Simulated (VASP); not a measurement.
# Co in VASP: settings compared, part 2 of 2

VASP 6.6.1. The steps go on from the part before.

## (3) Single point, PBE, collinear spin, ferromagnetic start

INCAR reads:

```
PREC     = Accurate       # precision mode
ENCUT    = 690            # plane-wave cutoff, eV
EDIFF    = 1E-6           # SCF threshold, eV
ISMEAR   = -1             # smearing method
SIGMA    = 0.05           # smearing width, eV
LREAL    = F              # projectors in reciprocal space
LASPH    = T              # aspherical terms in the spheres
NELM     = 200            # most SCF steps
ALGO     = Normal         # electronic algorithm
ISIF     = 2              # what is computed and relaxed
LWAVE    = F              # write WAVECAR
LCHARG   = T              # write CHGCAR
ISPIN    = 2              # spin polarisation
MAGMOM   = 0.5 0.5        # initial moments
LORBIT   = 11             # projections on sites
NUPDOWN  = 1.0            # fixed moment
LMAXMIX  = 4              # l up to which the mixer works
GGA      = PE             # functional
LELF     = T              # ELF
LVHAR    = T            
NBANDS   = 28             # bands
GGA_COMPAT= F
```

KPOINTS reads:

```
regular mesh
0
Gamma
  10 10 6
```

POSCAR reads:

```
Co
1.0
    2.4873648738      0.0000000000      0.0000000000
   -1.2436824369      2.1541211692      0.0000000000
    0.0000000000      0.0000000000      4.0632895034
Co
2
Direct
    0.3333333333      0.6666666667      0.7401390000
    0.6666666667      0.3333333333      0.2598610000
```

Potentials or basis: VASP PAW PBE potentials, release 64 (Co_sv).

The run is started by

```console
> cat potpaw_PBE.64/Co_sv/POTCAR > POTCAR
> mpirun -np 1 vasp_std > vasp.out
```

OUTCAR:

```text
PREC = Accurate
   ENCUT = 690
   EDIFF = 1E-6
   ISMEAR = -1
   LREAL = F
   LASPH = T
   NELM = 200
   ISIF = 2
   ISPIN = 2
   LORBIT = 11
   NUPDOWN = 1.0
   GGA = PE

 ion  position               nearest neighbor table
   1  0.333  0.667  0.740-   2 2.42   2 2.42   2 2.42
   2  0.667  0.333  0.260-   1 2.42   1 2.42   1 2.42

  LATTYP: Found a hexagonal cell.
 ALAT       =     2.4873648738
 C/A-ratio  =     1.6335719565

  Lattice vectors:

 A1 = (   2.4873648738,   0.0000000000,   0.0000000000)
 A2 = (  -1.2436824369,   2.1541211692,   0.0000000000)
 A3 = (   0.0000000000,   0.0000000000,   4.0632895034)

Analysis of symmetry for initial positions (statically):
=====================================================================
 Subroutine PRICEL returns:
 Original cell was already a primitive cell.

 Routine SETGRP: Setting up the symmetry group for a
 hexagonal supercell.

 Subroutine GETGRP returns: Found 12 space group operations
 (whereof 12 operations were pure point group operations)
 out of a pool of 24 trial point group operations.

The static configuration has the point symmetry D_3d.

Analysis of symmetry for dynamics (positions and initial velocities):
=====================================================================
 Subroutine PRICEL returns:
 Original cell was already a primitive cell.

 Routine SETGRP: Setting up the symmetry group for a
 hexagonal supercell.

 Subroutine GETGRP returns: Found 12 space group operations
 (whereof 12 operations were pure point group operations)
 out of a pool of 24 trial point group operations.

The dynamic configuration has the point symmetry D_3d.

Analysis of structural, dynamic, and magnetic symmetry:
=====================================================================
 Subroutine PRICEL returns:
 Original cell was already a primitive cell.

 Routine SETGRP: Setting up the symmetry group for a
 hexagonal supercell.

 Subroutine GETGRP returns: Found 12 space group operations
 (whereof 12 operations were pure point group operations)
 out of a pool of 24 trial point group operations.

The overall configuration has the point symmetry D_3d.

 Subroutine INISYM returns: Found 12 space group operations
 (whereof 12 operations are pure point group operations),
 and found     1 'primitive' translations

----------------------------------------------------------------------------------------

                                     Primitive cell

  volume of cell :      21.7715

  direct lattice vectors                    reciprocal lattice vectors
     2.487364874  0.000000000  0.000000000     0.402031889  0.232113220  0.000000000
    -1.243682437  2.154121169  0.000000000     0.000000000  0.464226439  0.000000000
     0.000000000  0.000000000  4.063289503     0.000000000  0.000000000  0.246106018

  length of vectors
     2.487364874  2.487364874  4.063289503     0.464226439  0.464226439  0.246106018

  position of ions in fractional coordinates (direct lattice)
     0.333333333  0.666666667  0.740139000
     0.666666667  0.333333333  0.259861000

  ion indices of the primitive-cell ions
   primitive index   ion index
                 1           1
[... 63 lines left out ...]
 SYSTEM =  unknown system
   PREC   = accura    normal or accurate (medium, high low for compatibility)
   ISTART =      0    job   : 0-new  1-cont  2-samecut
   ICHARG =      2    charge: 1-file 2-atom 10-const
   ISPIN  =      2    spin polarized calculation?
   LNONCOLLINEAR =      F non collinear calculations
   LSORBIT =      F    spin-orbit coupling
   LASPH  =      T    aspherical Exc in radial PAW
   ENCUT  =  690.0 eV  50.71 Ry    7.12 a.u.   5.33  5.33  8.70*2*pi/ulx,y,z
   NELM   =    200;   NELMIN=  2; NELMDL= -5     # of ELM steps
   EDIFF  = 0.1E-05   stopping-criterion for ELM
   LREAL  =      F    real-space projection
   EDIFFG = 0.1E-04   stopping-criterion for IOM
   NSW    =      0    number of steps for IOM
   IBRION =     -1    ionic relax: 0-MD 1-quasi-New 2-CG
   NFREE  =      0    steps in history (QN), initial steepest desc. (CG)
   ISIF   =      2    stress and relaxation
   ISYM   =      2    0-nonsym 1-usesym 2-fastsym
   POTIM  = 0.5000    time-step for ionic-motion
   TEBEG  =    0.0;   TEEND  =   0.0 temperature during run
   PSTRESS=    0.0 pullay stress
   NELECT =      34.0000    total number of electrons
   NUPDOWN=       1.0000    fix difference up-down
   EMIN   =  10.00;   EMAX   =-10.00  energy-range for DOS
   EFERMI =   0.00;   METHOD = LEGACY
   ISMEAR =    -1;   SIGMA  =   0.05  broadening in eV -4-tet -1-fermi 0-gaus
   EFERMI_NEDOS =   21; number of points for ismear=-14 and -15
   IALGO  =     38    algorithm
   IMIX   =      4    mixing-type and parameters
     AMIX     =   0.40;   BMIX     =  1.00
     AMIX_MAG =   1.60;   BMIX_MAG =  1.00
  volume/ion in A,a.u.               =      10.89        73.46
  Fermi-wavevector in a.u.,A,eV,Ry     =   1.899351  3.589254 49.083508  3.607536
  Thomas-Fermi vector in A             =   2.938709
   LORBIT       =     11    0 simple, 1 ext, 2 COOP (PROOUT), +10 PAW based schemes
   GGA     = PE    functional components
   LHFCALC =     F    Hartree Fock is set to
   AEXX    =    0.0000 exact exchange contribution
   IVDW    =     0    specifies the selected vdW correction
   LEPSILON=     F    determine dielectric tensor
   LRPA    =     F    only Hartree local field effects (RPA)
 spin polarized calculation
  energy-cutoff  :      690.00
  volume of cell :       21.77
 maximum number of plane-waves:       917
 NGX is ok and might be reduce to    24

 number of electron      34.0000002 magnetization       1.0000000

 Free energy of the ion-electron system (eV)
  ---------------------------------------------------
  ext. energy  EPLUGINS =         0.00000000
  ---------------------------------------------------
  free energy    TOTEN  =       -13.83053095 eV

  energy without entropy =      -13.78555000  energy(sigma->0) =      -13.80804048

 E-fermi :  11.9770     XC(G=0): -13.8874

 val. band max:       11.9622526148   @ k =   0.2000   0.1000   0.3333
 cond. band min:      11.7406687826   @ k =   0.0000   0.2000   0.1667
 fundamental gap:     -0.2215838321
 Fermi energy:        11.7402239895

 spin component 1

 k-point     1 :       0.0000    0.0000    0.0000
  band No.  band energies     occupation
      1     -83.5336      1.00000
      2     -83.4760      1.00000
      3     -46.9594      1.00000
      4     -46.6414      1.00000
      5     -46.6414      1.00000
      6     -46.6286      1.00000
[... 733 lines left out ...]
     27      34.2930      0.00000
     28      35.0168      0.00000

 [... further k-points ...]

 spin component 2

 k-point     1 :       0.0000    0.0000    0.0000
  band No.  band energies     occupation
      1     -82.8742      1.00000
      2     -82.8153      1.00000
      3     -46.2778      1.00000
      4     -46.0201      1.00000
      5     -46.0201      1.00000
      6     -45.9702      1.00000
[... 733 lines left out ...]
     27      34.3739      0.00000
     28      35.0954      0.00000

 [... further k-points ...]

------------------------ aborting loop because EDIFF is reached ----------------------------------------

  FORCE on cell =-STRESS in cart. coord.  units (eV):
  Direction    XX          YY          ZZ          XY          YZ          ZX
  --------------------------------------------------------------------------------------
  -------------------------------------------------------------------------------------
  Total       -1.4378723     -1.4378723     -1.7064296      0.0000000      0.0000000      0.0000000
  in kB     -105.8140907   -105.8140907   -125.5774193      0.0000000      0.0000000      0.0000000
  external PRESSURE =    -112.4018669 kB  Pullay stress =       0.0000000 kB

 VOLUME and BASIS-vectors are now :
 -----------------------------------------------------------------------------
  energy-cutoff  :      690.00
  volume of cell :       21.77
      direct lattice vectors                 reciprocal lattice vectors
     2.487364874  0.000000000  0.000000000     0.402031889  0.232113220  0.000000000
    -1.243682437  2.154121169  0.000000000     0.000000000  0.464226439  0.000000000
     0.000000000  0.000000000  4.063289503     0.000000000  0.000000000  0.246106018

 POSITION                                       TOTAL-FORCE (eV/Angst)
 -----------------------------------------------------------------------------------
     -0.00000      1.43608      3.00740        -0.000000      0.000000      0.607941
      1.24368      0.71804      1.05589         0.000000     -0.000000     -0.607941
 -----------------------------------------------------------------------------------
    total drift:                                0.000000     -0.000000      0.000000

  FREE ENERGIE OF THE ION-ELECTRON SYSTEM (eV)
  ---------------------------------------------------
  free  energy   TOTEN  =       -13.8305309517 eV

  energy  without entropy=      -13.7855500016  energy(sigma->0) =      -13.80804048

 total charge

# of ion       s       p       d       tot
------------------------------------------
    1        2.243   6.118   6.700  15.060
    2        2.243   6.118   6.700  15.060
--------------------------------------------------
tot          4.485  12.235  13.400  30.120

 magnetization (x)

# of ion       s       p       d       tot
------------------------------------------
    1       -0.003  -0.007   0.543   0.533
    2       -0.003  -0.007   0.543   0.533
--------------------------------------------------
tot         -0.005  -0.013   1.085   1.067
```

Wall time 84 s (1 thread of Intel Xeon Platinum 8488C (Sapphire Rapids), shared host); peak memory 0.22 GiB.

Results:

* Free energy: -13.8305 eV
* Pressure: -11.2 GPa
* Largest force: 0.608 eV/Å
* Net moment: 1.00 μB per cell
* Site moments: Co +0.53 μB
* Valence electrons inside the program's atomic spheres: Co 15.06

Forces on the atoms (eV/Å):
```
Co   0.000  0.000  0.608
Co   0.000  0.000 -0.608
```

Caveat: the cell stands under tension; the total moment is fixed, so each spin has its own Fermi level and the state may be an excited one.

## (4) Single point, PBEsol, collinear spin, ferromagnetic start

INCAR reads:

```
SYSTEM = Co
PREC = Accurate ; ENCUT = 600
EDIFF = 1E-6 ; ISMEAR = -1
SIGMA = 0.05 ; LREAL = .FALSE.
LASPH = .TRUE. ; NELM = 200
ALGO = Normal ; ISIF = 2
LWAVE = .FALSE. ; LCHARG = .FALSE.
ISPIN = 2 ; MAGMOM = 2 2
LORBIT = 11 ; LMAXMIX = 4
GGA = PS ; NBANDS = 20
GGA_COMPAT = .FALSE.
```

KPOINTS reads:

```
regular mesh
0
G
  12 12 7
  0 0 0
```

POSCAR reads:

```
Co
1.0
    2.4873648738     -0.0248736487      0.0000000000
   -1.2652236486      2.1665579936      0.0000000000
    0.0000000000      0.0000000000      4.0632895034
Co
2
Direct
    0.3333333333      0.6666666667      0.7401390000
    0.6666666667      0.3333333333      0.2598610000
```

Potentials or basis: VASP PAW PBE potentials, release 64 (Co).

The run is started by

```console
> cat potpaw_PBE.64/Co/POTCAR > POTCAR
> mpirun -np 1 vasp_std > vasp.out
```

Run time: 11 min. Hardware: 1 thread of Intel Xeon 8259CL, shared host; peak memory 0.45 GiB.

Results (log left out):

```
Free energy                                           : -15.4140 eV
Pressure                                              : -10.0 GPa
Largest force                                         : 0.432 eV/Å
Net moment                                            : 3.25 μB per cell
Site moments                                          : Co +1.64 μB
Valence electrons inside the program's atomic spheres : Co 8.27
```

Forces on the atoms (eV/Å):
```
Co   0.047  0.001  0.429
Co  -0.047 -0.001 -0.429
```

Stress tensor (GPa, compression positive):
```
 -9.09   2.13   0.15
  2.13  -9.01   0.00
  0.15   0.00 -12.02
```

Levels at points of the mesh, in eV from the Fermi level:
Spin up:
| k point | band 8 | band 9 | band 10 | band 11 | band 12 | band 13 | band 14 | band 15 |
| --- | --- | --- | --- | --- | --- | --- | --- | --- |
| (0.00, 0.00, 0.00) | -1.92 | -1.87 | -0.84 | -0.81 | -0.24 | 6.09 | 21.94 | 24.34 |
| (0.50, 0.00, 0.00) | -0.66 | -0.66 | -0.49 | 1.36 | 3.42 | 9.52 | 10.49 | 12.62 |
| (0.00, 0.50, 0.00) | -0.69 | -0.66 | -0.51 | 1.28 | 3.29 | 9.38 | 10.34 | 12.50 |
| (0.50, 0.50, 0.00) | -0.71 | -0.65 | -0.52 | 1.20 | 3.17 | 9.24 | 10.20 | 12.37 |
Spin down:
| k point | band 5 | band 6 | band 7 | band 8 | band 9 | band 10 |
| --- | --- | --- | --- | --- | --- | --- |
| (0.00, 0.00, 0.00) | -0.85 | -0.76 | -0.56 | -0.20 | -0.14 | -0.07 |
| (0.50, 0.00, 0.00) | -1.18 | -1.03 | -0.58 | 1.20 | 1.26 | 1.36 |
| (0.00, 0.50, 0.00) | -1.14 | -1.02 | -0.65 | 1.19 | 1.28 | 1.35 |
| (0.50, 0.50, 0.00) | -1.09 | -1.02 | -0.72 | 1.18 | 1.29 | 1.34 |

Caveat: the cell stands under tension; the PAW data sets were made with another functional, which shifts forces and pressure a little.

## (5) Summary

```tsv
task	level	potentials or basis	fixed moment (μB)	cell	k mesh	cutoff (eV)	gap on the mesh (eV)	pressure (GPa)	moment (μB)	largest force (eV/Å)
relaxation of cell and atoms	RPBE	VASP PAW PBE potentials, release 64 (Co)	-	relaxed from a = 2.487, b = 2.487, c = 4.063 Å, angles 90.0, 90.0, 120.0°, 2 atoms	12 × 12 × 7	600	none	0.0	3.30	-
single point	PBE	VASP PAW PBE potentials, release 64 (Co_sv)	1.0	a = 2.487, b = 2.487, c = 4.063 Å, angles 90.0, 90.0, 120.0°, 2 atoms	10 × 10 × 6	690	-	-11.2	1.00	0.61
single point	PBEsol	VASP PAW PBE potentials, release 64 (Co)	-	a = 2.487, b = 2.509, c = 4.063 Å, angles 90.0, 90.0, 120.9°, 2 atoms	12 × 12 × 7	600	none	-10.0	3.25	0.43
```

Alike in all rows: spin collinear, ferromagnetic start; smearing fermi-dirac 0.05 eV.

Caveats: the PAW data sets were made with another functional, which shifts forces and pressure a little (at least some runs); the cell stands under tension (at least some runs); the total moment is fixed, so each spin has its own Fermi level and the state may be an excited one (at least some runs).

Absolute energies hang on the potentials; compare differences alone.
